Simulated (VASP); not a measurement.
# Ni: single point with LDA

Crystal: Ni.

```xyz
2
Lattice="0.0000 2.4682 2.4682 2.4682 0.0000 2.4682 2.4682 2.4682 0.0000" Properties=species:S:1:pos:R:3 pbc="T T T"
Ni    0.6170    0.6170    0.6170
Ni    4.3193    4.3193    4.3193
```

- Program: VASP 6.6.1
- Task: single point
- Functional: LDA
- Potentials or basis: VASP PAW LDA potentials, release 64 (Ni)
- Cutoff: 520 eV
- k mesh: 12 × 12 × 12
- Occupations: fermi-dirac, width 0.1 eV
- Spin: no spin polarisation
- Dipole correction: no
- Further INCAR settings: ALGO = Normal; EDIFF = 1e-07; NBANDS = 17

| Item | Value |
| --- | --- |
| Pressure | -0.2 GPa |
| Band gap on the k mesh | zero (band 10 reaches 5.26 eV, above the bottom of band 11 at 4.92 eV) |

Levels at points of the mesh, in eV from the Fermi level:
| k point | band 7 | band 8 | band 9 | band 10 | band 11 | band 12 | band 13 | band 14 |
| --- | --- | --- | --- | --- | --- | --- | --- | --- |
| (0.00, 0.00, 0.00) | -1.23 | -1.23 | -1.23 | -0.08 | -0.08 | 12.76 | 12.76 | 12.76 |
| (0.50, 0.00, 0.00) | -1.49 | -0.83 | -0.83 | -0.25 | -0.25 | 1.02 | 9.28 | 9.28 |
| (0.50, 0.50, 0.00) | -1.46 | -1.46 | -0.10 | -0.10 | 1.50 | 1.50 | 4.78 | 4.78 |

Wall time 16 s on 1 thread of Intel(R) Xeon(R) 6975P-C (Granite Rapids), on a shared host, peak memory 0.15 GiB.

Caveat: the run has no spin polarisation. Spin polarisation is off, so any magnetic state and its effect on volume and gap are missing.
